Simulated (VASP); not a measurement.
# TaN in VASP: relaxation of the atoms with PBE

Aim: the relaxation of the atoms of TaN with PBE.

Everything below comes from runs of VASP 6.6.1. Logs are shortened: lines on timing, memory, paths and dates and some standing lists are left out, and cuts for length are marked.

### 1 The cell of the first run

The cell holds a slab with vacuum, 10 atoms: a = 3.082 Å, b = 3.082 Å, c = 28.322 Å, α = 90.00°, β = 90.00°, γ = 120.00°.

### 2 Relaxation of the atoms, PBE

INCAR

```
SYSTEM = TaN
  PREC = Accurate
  ENCUT = 520
  EDIFF = 1E-7
  ISMEAR = 0
  SIGMA = 0.05
  LREAL = .FALSE.
  LASPH = .TRUE.
  NELM = 80
  ALGO = Fast
  ISIF = 2
  LWAVE = .FALSE.
  LCHARG = .FALSE.
  LDIPOL = .TRUE.
  IDIPOL = 3
  DIPOL = 0.5 0.5 0.500
  GGA = PE
  IBRION = 2
  NSW = 60
  EDIFFG = -0.04
  KPAR = 4
```

KPOINTS

```
regular mesh
0
G
  12 12 1
  0 0 0
```

POSCAR

```
TaN
1.0
    3.0815713500      0.0000000000      0.0000000000
   -1.5407856800      2.6687190700      0.0000000000
    0.0000000000      0.0000000000     28.3224158439
Ta N
5 5
Selective dynamics
Direct
    0.3333333300      0.6666666700      0.3001156415  F F F
    0.0000000000      0.0000000000      0.3889531307  F F F
    0.6666666700      0.3333333300      0.4777906303  F F F
    0.3333333300      0.6666666700      0.5666281195  T T T
    0.0000000000      0.0000000000      0.6554656191  T T T
    0.6666666700      0.3333333300      0.3445343809  F F F
    0.3333333300      0.6666666700      0.4333718805  F F F
    0.0000000000      0.0000000000      0.5222093697  T T T
    0.6666666700      0.3333333300      0.6110468693  T T T
    0.3333333300      0.6666666700      0.6998843585  T T T
```

Potentials or basis: VASP PAW PBE potentials, release 64 (Ta_pv, N).

Run with:

```sh
cat potpaw_PBE.64/Ta_pv/POTCAR potpaw_PBE.64/N/POTCAR > POTCAR
mpirun -np 4 vasp_std > vasp.out
```

OUTCAR:

```text
SYSTEM = TaN
   PREC = Accurate
   ENCUT = 520
   EDIFF = 1E-7
   ISMEAR = 0
   LREAL = .FALSE.
   LASPH = .TRUE.
   NELM = 80
   ISIF = 2
   GGA = PE
   IBRION = 2
   NSW = 60
   EDIFFG = -0.04

 ion  position               nearest neighbor table
   1  0.333  0.667  0.300-   6 2.18   6 2.18   6 2.18   2 3.08   2 3.08   2 3.08
   2  0.000  0.000  0.389-   7 2.18   6 2.18   7 2.18   6 2.18   7 2.18   6 2.18   1 3.08   1 3.08
                             1 3.08   3 3.08   3 3.08   3 3.08
   3  0.667  0.333  0.478-   8 2.18   8 2.18   8 2.18   7 2.18   7 2.18   7 2.18   4 3.08   4 3.08
                             4 3.08   2 3.08   2 3.08   2 3.08
   4  0.333  0.667  0.567-   9 2.18   9 2.18   8 2.18   8 2.18   8 2.18   9 2.18   3 3.08   3 3.08
                             3 3.08   5 3.08   5 3.08   5 3.08
   5  0.000  0.000  0.655-  10 2.18  10 2.18  10 2.18   9 2.18   9 2.18   9 2.18   4 3.08   4 3.08
                             4 3.08
   6  0.667  0.333  0.345-   1 2.18   1 2.18   1 2.18   2 2.18   2 2.18   2 2.18
   7  0.333  0.667  0.433-   3 2.18   3 2.18   2 2.18   2 2.18   2 2.18   3 2.18
   8  0.000  0.000  0.522-   3 2.18   3 2.18   3 2.18   4 2.18   4 2.18   4 2.18
   9  0.667  0.333  0.611-   4 2.18   4 2.18   5 2.18   5 2.18   5 2.18   4 2.18
  10  0.333  0.667  0.700-   5 2.18   5 2.18   5 2.18

  LATTYP: Found a hexagonal cell.
 ALAT       =     3.0815713500
 C/A-ratio  =     9.1909005592

  Lattice vectors:

 A1 = (   3.0815713500,   0.0000000000,   0.0000000000)
 A2 = (  -1.5407856800,   2.6687190700,   0.0000000000)
 A3 = (   0.0000000000,   0.0000000000,  28.3224158439)

Analysis of symmetry for initial positions (statically):
=====================================================================
 Subroutine PRICEL returns:
 Original cell was already a primitive cell.

 Routine SETGRP: Setting up the symmetry group for a
 hexagonal supercell.

 Subroutine GETGRP returns: Found  6 space group operations
 (whereof  6 operations were pure point group operations)
 out of a pool of 24 trial point group operations.

The static configuration has the point symmetry C_3v.

Analysis of symmetry for dynamics (positions and initial velocities):
=====================================================================
 Subroutine PRICEL returns:
 Original cell was already a primitive cell.

 Routine SETGRP: Setting up the symmetry group for a
 hexagonal supercell.
[... 156 lines left out ...]
   AEXX    =    0.0000 exact exchange contribution
   IVDW    =     0    specifies the selected vdW correction
   LEPSILON=     F    determine dielectric tensor
   LRPA    =     F    only Hartree local field effects (RPA)
 conjugate gradient relaxation of ions
 non-spin polarized calculation
 RMM-DIIS sequential band-by-band and
 Gauss-broadening in eV      SIGMA  =   0.05
  energy-cutoff  :      520.00
  volume of cell :      232.92
 maximum number of plane-waves:      6300
 NGX is ok and might be reduce to    24

--------------------------------------- Ionic step        1  -------------------------------------------

 number of electron      80.0000000 magnetization

 Free energy of the ion-electron system (eV)
  ---------------------------------------------------
  ext. energy  EPLUGINS =         0.00000000
  ---------------------------------------------------
  free energy    TOTEN  =      -106.37808691 eV

  energy without entropy =     -106.37465334  energy(sigma->0) =     -106.37637013

------------------------ aborting loop because EDIFF is reached ----------------------------------------

  FORCE on cell =-STRESS in cart. coord.  units (eV):
  Direction    XX          YY          ZZ          XY          YZ          ZX
  --------------------------------------------------------------------------------------
  -------------------------------------------------------------------------------------
  Total        4.5670774      4.5670774      1.6966371     -0.0000000      0.0000000      0.0000000
  in kB       31.4154707     31.4154706     11.6706263     -0.0000001      0.0000000      0.0000000
  external PRESSURE =      24.8338559 kB  Pullay stress =       0.0000000 kB
[... 113 lines left out ...]
  FREE ENERGIE OF THE ION-ELECTRON SYSTEM (eV)
  ---------------------------------------------------
  free  energy   TOTEN  =      -107.2417261721 eV

  energy  without entropy=     -107.2345134117  energy(sigma->0) =     -107.23811979

 dipolmoment           0.000000      0.000000     -0.035069 electrons x Angstroem

[... ionic steps 4 to 16 ...]

--------------------------------------- Ionic step       17  -------------------------------------------

 number of electron      80.0000001 magnetization

------------------------ aborting loop because EDIFF is reached ----------------------------------------
[... 83 lines left out ...]
--------------------------------------- Ionic step       19  -------------------------------------------

 number of electron      80.0000002 magnetization

 dipolmoment           0.000000      0.000000      0.025391 electrons x Angstroem

 Free energy of the ion-electron system (eV)
  ---------------------------------------------------
  ext. energy  EPLUGINS =         0.00000000
  ---------------------------------------------------
  free energy    TOTEN  =      -107.34575976 eV

  energy without entropy =     -107.34079886  energy(sigma->0) =     -107.34327931

 E-fermi :   1.4210     XC(G=0):  -6.8410

 val. band max:        1.3720886651   @ k =   0.3333   0.3333   0.0000
 cond. band min:       1.4245699933   @ k =   0.1667  -0.0000   0.0000
 fundamental gap:      0.0524813282
 Fermi energy:         1.4209521834

 k-point     1 :       0.0000    0.0000    0.0000
  band No.  band energies     occupation
      1     -35.1168      2.00000
      2     -34.8566      2.00000
      3     -34.6464      2.00000
      4     -34.4911      2.00000
      5     -34.4911      2.00000
      6     -34.3965      2.00000
[... 958 lines left out ...]
     47       3.5587      0.00000
     48       3.9076      0.00000

------------------------ aborting loop because EDIFF is reached ----------------------------------------

 vacuum level on the upper side and lower side of the slab       (xc-potential included)         0.224        -0.351

  FORCE on cell =-STRESS in cart. coord.  units (eV):
  Direction    XX          YY          ZZ          XY          YZ          ZX
  --------------------------------------------------------------------------------------
  -------------------------------------------------------------------------------------
  Total        3.4072987      3.4072987      1.5443141     -0.0000000      0.0000000      0.0000000
  in kB       23.4377225     23.4377225     10.6228450     -0.0000000      0.0000000      0.0000000
  external PRESSURE =      19.1660966 kB  Pullay stress =       0.0000000 kB
[... 25 lines left out ...]
  FREE ENERGIE OF THE ION-ELECTRON SYSTEM (eV)
  ---------------------------------------------------
  free  energy   TOTEN  =      -107.3457597628 eV

  energy  without entropy=     -107.3407988561  energy(sigma->0) =     -107.34327931

 reached required accuracy - stopping structural energy minimisation

 vacuum level on the upper side and lower side of the slab         6.878         6.284
```

CONTCAR:

```text
TaN
   1.00000000000000
     3.0815713499999999    0.0000000000000000    0.0000000000000000
    -1.5407856799999999    2.6687190699999999    0.0000000000000000
     0.0000000000000000    0.0000000000000000   28.3224158439000000
  Ta              N
     5     5
Selective dynamics
Direct
     0.3333333300000021    0.6666666699999979    0.3001156414999997   F   F   F
     0.0000000000000000    0.0000000000000000    0.3889531307000027   F   F   F
     0.6666666699999979    0.3333333300000021    0.4777906302999995   F   F   F
     0.3333333300000021    0.6666666699999979    0.5724360470032234   T   T   T
     0.0000000000000000    0.0000000000000000    0.6668468626867545   T   T   T
     0.6666666699999979    0.3333333300000021    0.3445343809000008   F   F   F
     0.3333333300000021    0.6666666699999979    0.4333718804999975   F   F   F
     0.0000000000000000    0.0000000000000000    0.5247317563188102   T   T   T
     0.6666666699999979    0.3333333300000021    0.6187553011174337   T   T   T
     0.3333333300000021    0.6666666699999979    0.6998292341522160   T   T   T

  0.00000000E+00  0.00000000E+00  0.00000000E+00
  0.00000000E+00  0.00000000E+00  0.00000000E+00
  0.00000000E+00  0.00000000E+00  0.00000000E+00
  0.00000000E+00  0.00000000E+00  0.00000000E+00
  0.00000000E+00  0.00000000E+00  0.00000000E+00
  0.00000000E+00  0.00000000E+00  0.00000000E+00
  0.00000000E+00  0.00000000E+00  0.00000000E+00
  0.00000000E+00  0.00000000E+00  0.00000000E+00
  0.00000000E+00  0.00000000E+00  0.00000000E+00
  0.00000000E+00  0.00000000E+00  0.00000000E+00
```

Wall time 71 min (4 MPI ranks of Oxide Virtual Turin-like, shared host); peak memory 0.45 GiB.

What came out:

```yaml
Free_energy: -107.3458 eV
Energy_gained_by_relaxing: 96.8 meV/atom
Ionic_steps: 19
Band_gap_on_the_k_mesh: zero (bands 40 and 41 overlap by 1.42 eV)
```

Step by step:
| step | energy change (eV) | largest force on free atoms (eV/Å) | pressure (GPa) |
| --- | --- | --- | --- |
| 1 | 0.0000 | 5.6954 | 2.48 |
| 2 | -0.5807 | 3.5313 | 5.51 |
| 3 | -0.8636 | 1.0066 | 3.80 |
| 4 | -0.8636 | 0.9931 | 3.75 |
| 5 | -0.9026 | 0.4457 | 3.83 |
| 6 | -0.9125 | 0.4275 | 3.93 |
| 7 | -0.9228 | 0.2879 | 3.78 |
| 8 | -0.9251 | 0.4990 | 3.68 |
| 9 | -0.9325 | 0.2763 | 3.60 |
| 10 | -0.9374 | 0.4304 | 3.49 |
| 11 | -0.9438 | 0.3668 | 3.32 |
| 12 | -0.9554 | 0.2582 | 2.82 |
| 13 | -0.9463 | 0.6207 | 1.89 |
| 14 | -0.9570 | 0.3679 | 2.54 |
| 15 | -0.9623 | 0.2610 | 2.34 |
| 16 | -0.9675 | 0.0663 | 1.91 |
| 17 | -0.9675 | 0.0700 | 1.89 |
| 18 | -0.9676 | 0.0723 | 1.94 |
| 19 | -0.9677 | 0.0240 | 1.92 |

Final structure:
```
CELL_PARAMETERS angstrom
3.08157 0.00000 0.00000
-1.54079 2.66872 0.00000
0.00000 0.00000 28.32242
ATOMIC_POSITIONS crystal
Ta 0.33333 0.66667 0.30012
Ta 0.00000 0.00000 0.38895
Ta 0.66667 0.33333 0.47779
Ta 0.33333 0.66667 0.57244
Ta 0.00000 0.00000 0.66685
N 0.66667 0.33333 0.34453
N 0.33333 0.66667 0.43337
N 0.00000 0.00000 0.52473
N 0.66667 0.33333 0.61876
N 0.33333 0.66667 0.69983
```

Caveat: spin-orbit coupling is left out, which moves the levels of the heavy elements.

The gap in the log of VASP goes by the Fermi energy; the results here count the filled bands.